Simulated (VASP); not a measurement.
# C (P6_3/mmc) in VASP: further runs, part 2 of 2

VASP 6.6.1. The steps go on from the part before.

## (4) Single point, LDA (atoms displaced along a vibrational mode, the cell strained)

Contents of INCAR:

```
PREC     = Accurate       # precision mode
ENCUT    = 1300           # plane-wave cutoff, eV
EDIFF    = 1E-6           # SCF threshold, eV
ISMEAR   = 0              # smearing method
SIGMA    = 0.05           # smearing width, eV
LREAL    = F              # projectors in reciprocal space
LASPH    = T              # aspherical terms in the spheres
NELM     = 120            # most SCF steps
ALGO     = Normal         # electronic algorithm
ISIF     = 2              # what is computed and relaxed
LWAVE    = F              # write WAVECAR
LCHARG   = F              # write CHGCAR
NBANDS   = 26             # bands
GGA_COMPAT= F
```

Contents of KPOINTS:

```
regular mesh
0
Gamma
  12 12 4
```

Contents of POSCAR:

```
C
1.0
    2.5767618147      0.0000000000      0.0000000000
   -1.2883809073      2.2315411910      0.0000000000
    0.0000000000      0.0000000000      7.6392674604
C
8
Direct
    0.0000000000      0.0000000000      0.0900147857
    0.0000000000      0.0000000000      0.5900147857
    0.0000000000      0.0000000000      0.4099852143
    0.0000000000      0.0000000000      0.9099852143
    0.3333333333      0.6666666667      0.1578160184
    0.6666666667      0.3333333333      0.6578160184
    0.3333333333      0.6666666667      0.3421839816
    0.6666666667      0.3333333333      0.8421839816
```

Potentials or basis: VASP PAW LDA potentials, release 64 (C_h).

Started as:

```
> cat potpaw_LDA.64/C_h/POTCAR > POTCAR
> mpirun -np 1 vasp_std > vasp.out
```

OUTCAR:

```text
PREC = Accurate
   ENCUT = 1300
   EDIFF = 1E-6
   ISMEAR = 0
   LREAL = F
   LASPH = T
   NELM = 120
   ISIF = 2

 ion  position               nearest neighbor table
   1  0.000  0.000  0.090-   4 1.38
   2  0.000  0.000  0.590-   3 1.38
   3  0.000  0.000  0.410-   2 1.38
   4  0.000  0.000  0.910-   1 1.38
   5  0.333  0.667  0.158-   7 1.41
   6  0.667  0.333  0.658-   8 1.41
   7  0.333  0.667  0.342-   5 1.41
   8  0.667  0.333  0.842-   6 1.41

  LATTYP: Found a hexagonal cell.
 ALAT       =     2.5767618147
 C/A-ratio  =     2.9646773779

  Lattice vectors:

 A1 = (   2.5767618147,   0.0000000000,   0.0000000000)
 A2 = (  -1.2883809073,   2.2315411910,   0.0000000000)
 A3 = (   0.0000000000,   0.0000000000,   7.6392674604)

Analysis of symmetry for initial positions (statically):
=====================================================================
 Subroutine PRICEL returns:
 Original cell was already a primitive cell.

 Routine SETGRP: Setting up the symmetry group for a
 hexagonal supercell.

 Subroutine GETGRP returns: Found 24 space group operations
 (whereof 12 operations were pure point group operations)
 out of a pool of 24 trial point group operations.

The static configuration has the point symmetry D_3d.
 The point group associated with its full space group is D_6h.

Analysis of symmetry for dynamics (positions and initial velocities):
=====================================================================
 Subroutine PRICEL returns:
 Original cell was already a primitive cell.

 Routine SETGRP: Setting up the symmetry group for a
 hexagonal supercell.

 Subroutine GETGRP returns: Found 24 space group operations
[... 136 lines left out ...]
     AMIX_MAG =   1.60;   BMIX_MAG =  1.00
  volume/ion in A,a.u.               =       5.49        37.05
  Fermi-wavevector in a.u.,A,eV,Ry     =   1.473040  2.783642 29.522556  2.169847
  Thomas-Fermi vector in A             =   2.587981
   LORBIT       =      0    0 simple, 1 ext, 2 COOP (PROOUT), +10 PAW based schemes
   GGA     = CA    functional components
   LHFCALC =     F    Hartree Fock is set to
   AEXX    =    0.0000 exact exchange contribution
   IVDW    =     0    specifies the selected vdW correction
   LEPSILON=     F    determine dielectric tensor
   LRPA    =     F    only Hartree local field effects (RPA)
 non-spin polarized calculation
 Gauss-broadening in eV      SIGMA  =   0.05
  energy-cutoff  :     1300.00
  volume of cell :       43.93
 maximum number of plane-waves:      4721
   NGX = 15   NGY = 15   NGZ = 45

 number of electron      32.0000000 magnetization

 Free energy of the ion-electron system (eV)
  ---------------------------------------------------
  ext. energy  EPLUGINS =         0.00000000
  ---------------------------------------------------
  free energy    TOTEN  =       -79.20473950 eV

  energy without entropy =      -79.20473950  energy(sigma->0) =      -79.20473950

 E-fermi :  12.2757     XC(G=0): -13.7914

 val. band max:       12.0229971092   @ k =   0.0000   0.0000   0.0000
 cond. band min:      14.7955917709   @ k =   0.5000   0.0000   0.0000
 fundamental gap:      2.7725946617
 Fermi energy:        12.2757269115

 k-point     1 :       0.0000    0.0000    0.0000
  band No.  band energies     occupation
      1     -10.4647      2.00000
      2      -8.5551      2.00000
      3      -8.4104      2.00000
      4      -2.7848      2.00000
      5      -2.7456      2.00000
      6       5.3516      2.00000
[... 685 lines left out ...]
     25      23.5383      0.00000
     26      24.3350      0.00000

 [... further k-points ...]

------------------------ aborting loop because EDIFF is reached ----------------------------------------

  FORCE on cell =-STRESS in cart. coord.  units (eV):
  Direction    XX          YY          ZZ          XY          YZ          ZX
  --------------------------------------------------------------------------------------
  -------------------------------------------------------------------------------------
  Total      -11.0373784    -11.0373784     34.8773525     -0.0000000     -0.0000000      0.0000000
  in kB     -402.5738995   -402.5738994   1272.1056877     -0.0000000     -0.0000000      0.0000000
  external PRESSURE =     155.6526296 kB  Pullay stress =       0.0000000 kB

 VOLUME and BASIS-vectors are now :
 -----------------------------------------------------------------------------
  energy-cutoff  :     1300.00
  volume of cell :       43.93
      direct lattice vectors                 reciprocal lattice vectors
     2.576761815  0.000000000  0.000000000     0.388083988  0.224060395  0.000000000
    -1.288380907  2.231541191  0.000000000     0.000000000  0.448120789  0.000000000
     0.000000000  0.000000000  7.639267460     0.000000000  0.000000000  0.130902604

 POSITION                                       TOTAL-FORCE (eV/Angst)
 -----------------------------------------------------------------------------------
      0.00000      0.00000      0.68765         0.000000     -0.000000      3.633431
      0.00000      0.00000      4.50728        -0.000000      0.000000      3.633431
      0.00000      0.00000      3.13199        -0.000000     -0.000000     -3.633431
      0.00000      0.00000      6.95162        -0.000000     -0.000000     -3.633431
     -0.00000      1.48769      1.20560         0.000000      0.000000     -3.182730
      1.28838      0.74385      5.02523         0.000000      0.000000     -3.182730
     -0.00000      1.48769      2.61403         0.000000     -0.000000      3.182730
      1.28838      0.74385      6.43367        -0.000000     -0.000000      3.182730
 -----------------------------------------------------------------------------------
    total drift:                                0.000000      0.000000     -0.000000

  FREE ENERGIE OF THE ION-ELECTRON SYSTEM (eV)
  ---------------------------------------------------
  free  energy   TOTEN  =       -79.2047394956 eV

  energy  without entropy=      -79.2047394956  energy(sigma->0) =      -79.20473950
```

OSZICAR:

```text
N       E                     dE             d eps       ncg     rms          rms(c)
DAV:   1     0.149308702318E+03    0.14931E+03   -0.29519E+04  2964   0.250E+03
DAV:   2    -0.699100993732E+02   -0.21922E+03   -0.20133E+03  3946   0.338E+02
DAV:   3    -0.827326207545E+02   -0.12823E+02   -0.12634E+02  3950   0.721E+01
DAV:   4    -0.829363366657E+02   -0.20372E+00   -0.20287E+00  3912   0.888E+00
DAV:   5    -0.829406389569E+02   -0.43023E-02   -0.42965E-02  3912   0.127E+00    0.107E+01
DAV:   6    -0.801610148094E+02    0.27796E+01   -0.19223E+00  3566   0.780E+00    0.572E+00
DAV:   7    -0.792009398672E+02    0.96007E+00   -0.22666E+00  3654   0.846E+00    0.770E-01
DAV:   8    -0.792048050637E+02   -0.38652E-02   -0.93953E-02  3920   0.208E+00    0.223E-01
DAV:   9    -0.792047296227E+02    0.75441E-04   -0.18913E-03  3864   0.308E-01    0.476E-02
DAV:  10    -0.792047391475E+02   -0.95248E-05   -0.14873E-04  3950   0.782E-02    0.170E-02
DAV:  11    -0.792047394956E+02   -0.34806E-06   -0.55289E-06  3780   0.173E-02
   1 F= -.79204739E+02 E0= -.79204739E+02  d E =-.785663E-15
```

stdout:

```text
POSCAR found type information on POSCAR C
 POSCAR found :  1 types and       8 ions
 scaLAPACK will be used
 LDA part: xc-table for (Slater(with rela. corr.)+CA(PZ))
 , standard interpolation
 POSCAR, INCAR and KPOINTS ok, starting setup
 FFT: planning ... GRIDC
 FFT: planning ... GRID_SOFT
 FFT: planning ... GRID
 WAVECAR not read
 entering main loop
```

Run time: 72 s. Hardware: 1 thread of AMD EPYC 9R45 (Zen 5), shared host; peak memory 0.28 GiB.

What came out:

```
Free energy            : -79.2047 eV
Pressure               : 15.6 GPa
Largest force          : 3.633 eV/Å
Band gap on the k mesh : 2.77 eV (least direct gap 3.29 eV)
```

Forces on the atoms (eV/Å):
```
C    0.000  0.000  3.633
C    0.000  0.000  3.633
C    0.000  0.000 -3.633
C    0.000  0.000 -3.633
C    0.000  0.000 -3.183
C    0.000  0.000 -3.183
C    0.000  0.000  3.183
C    0.000  0.000  3.183
```

Stress tensor (GPa, compression positive):
```
-40.26   0.00   0.00
  0.00 -40.26   0.00
  0.00   0.00 127.21
```

Levels at points of the mesh, in eV from the valence-band top:
```tsv
k point	band 14	band 15	band 16	band 17	band 18	band 19
(0.00, 0.00, 0.00)	-1.72	0.00	0.00	3.29	3.29	5.92
(0.50, 0.00, 0.00)	-4.94	-4.36	-2.59	2.77	4.40	4.93
(0.00, 0.00, 0.50)	-1.27	-1.27	-1.27	4.68	4.68	4.68
(0.50, 0.00, 0.50)	-5.55	-3.84	-3.84	3.26	3.26	6.74
```

Caveat: the cell differs from its parent crystal (atoms displaced along a vibrational mode, the cell strained); the stress differs along the axes, from -40 to 127 GPa; forces of over 1 eV/Å act on the atoms, so gaps and moduli don't describe the material at rest.

## (5) Single point, LDA (atoms displaced along a vibrational mode, the cell strained)

Contents of INCAR:

```
PREC = Accurate
ENCUT = 1300
EDIFF = 1E-6
ISMEAR = 0
SIGMA = 0.05
LREAL = F
LASPH = T
NELM = 120
ALGO = Normal
ISIF = 2
LWAVE = F
LCHARG = F
GGA = CA
NBANDS = 26
GGA_COMPAT = F
```

Contents of KPOINTS:

```
Automatic mesh
0
Gamma
  12 12 4
```

Contents of POSCAR:

```
C
1.0
    2.4606208111      0.0000000000      0.0000000000
   -1.2303104055      2.1309601315      0.0000000000
    0.0000000000      0.0000000000      8.4056584863
C
8
Direct
    0.0000000000      0.0000000000      0.0987800240
    0.0000000000      0.0000000000      0.5987800240
    0.0000000000      0.0000000000      0.4012199760
    0.0000000000      0.0000000000      0.9012199760
    0.3333333333      0.6666666667      0.1510010552
    0.6666666667      0.3333333333      0.6510010552
    0.3333333333      0.6666666667      0.3489989448
    0.6666666667      0.3333333333      0.8489989448
```

Started as:

```
> cat potpaw_LDA.64/C_h/POTCAR > POTCAR
> mpirun -np 1 vasp_std > vasp.out
```

Run time: 4 min. Hardware: 1 thread of Intel Xeon Platinum 8375C at 2.90GHz (Ice Lake), shared host; peak memory 0.32 GiB.

The run converged. Its results:

- Free energy: -80.3689 eV
- Pressure: 7.5 GPa
- Largest force: 2.773 eV/Å
- Band gap on the k mesh: 2.00 eV

Forces on the atoms (eV/Å):
```
C    0.000  0.000 -2.773
C    0.000  0.000 -2.773
C    0.000  0.000  2.773
C    0.000  0.000  2.773
C    0.000  0.000  2.286
C    0.000  0.000  2.286
C    0.000  0.000 -2.286
C    0.000  0.000 -2.286
```

Stress tensor (GPa, compression positive):
```
 20.19   0.00   0.00
  0.00  20.19   0.00
  0.00   0.00 -18.02
```

Levels at points of the mesh, in eV from the valence-band top:
```
           k point  band 14  band 15  band 16  band 17  band 18  band 19
(0.00, 0.00, 0.00)    -2.04    -2.04     0.00     2.00     4.94     4.94
(0.50, 0.00, 0.00)    -5.52    -5.21    -4.39     3.33     3.69     4.23
(0.00, 0.00, 0.50)    -2.46    -2.46    -2.46     4.77     4.77     5.42
(0.50, 0.00, 0.50)    -5.72    -5.43    -5.43     3.87     3.87     5.12
```

Caveat: the cell differs from its parent crystal (atoms displaced along a vibrational mode, the cell strained); the stress differs along the axes, from -18 to 20 GPa; forces of over 1 eV/Å act on the atoms, so gaps and moduli don't describe the material at rest. A k mesh can miss the band edges.

## (6) The runs side by side

| cell | gap on the mesh (eV) | pressure (GPa) | largest force (eV/Å) |
| --- | --- | --- | --- |
| a = 2.431, b = 2.431, c = 8.598 Å, angles 90.0, 90.0, 120.0°, 8 atoms, atomic positions A | 3.31 | 1.5 | 2.66 |
| a = 2.431, b = 2.431, c = 8.598 Å, angles 90.0, 90.0, 120.0°, 8 atoms, atomic positions B | 3.74 | 2.1 | 1.71 |
| a = 2.577, b = 2.577, c = 7.639 Å, angles 90.0, 90.0, 120.0°, 8 atoms, atomic positions B | 2.77 | 15.6 | 3.63 |
| a = 2.461, b = 2.461, c = 8.406 Å, angles 90.0, 90.0, 120.0°, 8 atoms, atomic positions C | 2.00 | 7.5 | 2.77 |

Alike in all rows: task single point; level LDA; potentials or basis VASP PAW LDA potentials, release 64 (C_h); no spin polarisation; k mesh 12 × 12 × 4; cutoff (eV) 1300; smearing gaussian 0.05 eV.

Caveats: forces of over 1 eV/Å act on the atoms, so gaps and moduli don't describe the material at rest; the stress differs along the axes, from -57 to 31 GPa (at least some runs); the stress differs along the axes, from -56 to 31 GPa (at least some runs); the stress differs along the axes, from -40 to 127 GPa (at least some runs); the stress differs along the axes, from -18 to 20 GPa (at least some runs).

Absolute energies hang on the potentials; compare differences alone.
